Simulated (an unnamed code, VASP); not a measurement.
This is a calculation of Te2Mo for the unnamed code.

input.yaml

```yaml
crystal:
  lattice:
    - [6.3189123666, 0.0, 0.0]
    - [0.0, 3.4570439464, 0.0]
    - [-0.0851657613, 0.0, 35.9330919416]
  atoms:
    - { symbol: Te, position: [0.4292511, 0.75, 0.54070358] }
    - { symbol: Te, position: [0.5707489, 0.25, 0.45929642] }
    - { symbol: Te, position: [0.92084787, 0.25, 0.55652732] }
    - { symbol: Te, position: [0.07915213, 0.75, 0.44347268] }
    - { symbol: Mo, position: [0.18134756, 0.25, 0.49746537] }
    - { symbol: Mo, position: [0.81865244, 0.75, 0.50253463] }
hamiltonian:
  xc: pbe
  pseudopotentials: { kind: nc, accuracy: standard }
kpoints:
  mp_grid: { grid: [4, 8, 1] }
scf:
  occupations: { method: fermi_dirac, width: 0.05 }
output:
  forces: true
  stress: true
  eigenvalues: true
```

Potentials or basis: PseudoDojo standard (PBE files).

The run is started by

```sh
$ dft run input.yaml --threads 2 --pin off --max-ram 5120MiB --backend cpu --events-out ev --progress --plain --runs-dir out
```

Task: Set up the same calculation for VASP 6.6.1. Potentials there: VASP PAW PBE potentials, release 64 (Te, Mo_sv).

Result: As run (the cutoff follows the program's own potentials):

INCAR

```
SYSTEM = Te2Mo
  PREC = Accurate
  ENCUT = 520
  EDIFF = 1E-6
  ISMEAR = -1
  SIGMA = 0.05
  LREAL = .False.
  LASPH = .True.
  NELM = 80
  ALGO = Normal
  ISIF = 2
  LWAVE = .False.
  LCHARG = .False.
  GGA = PE
  NBANDS = 35
```

The input KPOINTS:

```
Automatic mesh
0
Gamma
  4 8 1
  0 0 0
```

POSCAR

```
Te2Mo
1.0
    6.3189123666      0.0000000000      0.0000000000
    0.0000000000      3.4570439464      0.0000000000
   -0.0851657613      0.0000000000     35.9330919416
Te Mo
4 2
Direct
    0.4292511000      0.7500000000      0.5407035800
    0.5707489000      0.2500000000      0.4592964200
    0.9208478700      0.2500000000      0.5565273200
    0.0791521300      0.7500000000      0.4434726800
    0.1813475600      0.2500000000      0.4974653700
    0.8186524400      0.7500000000      0.5025346300
```

Potentials or basis: VASP PAW PBE potentials, release 64 (Te, Mo_sv).

Launch:

```console
$ cat potpaw_PBE.64/Te/POTCAR potpaw_PBE.64/Mo_sv/POTCAR > POTCAR
$ mpirun -np 1 vasp_std > vasp.out
```

Both were run:

|  | VASP | unnamed code | unnamed code less VASP |
| --- | --- | --- | --- |
| gap on the k mesh at the Fermi level (eV) | none | none | - |
| rms of the force components (eV/Å) | 0.228 | 0.226 | -0.0016 |

Atom by atom the forces differ by 0.004 eV/Å (rms over components). A gap of «none» marks a metal or a gap that the smearing closes. VASP's potentials hold 52 valence electrons a cell and the unnamed code's 92, so a difference there can come from the potentials and not from the codes.

Neither program's run includes spin-orbit coupling.

Time and hardware:

|  | unnamed code | VASP |
| --- | --- | --- |
| wall time | 94 s | not given |
| run on | 2 threads | 1 core |
| processor | Arm Neoverse V1 | Intel Xeon 6975P-C (Granite Rapids) |
| launch command | `dft run input.yaml --threads 2 --pin off --max-ram 5120MiB --backend cpu --events-out ev --progress --plain --runs-dir out` | `mpirun -np 1 vasp_std > vasp.out` |

Each run was timed once on a host shared with other jobs, which can slow it. A time includes anything else that the run computed. The unnamed code was a development build. These times show the scale of the cost.
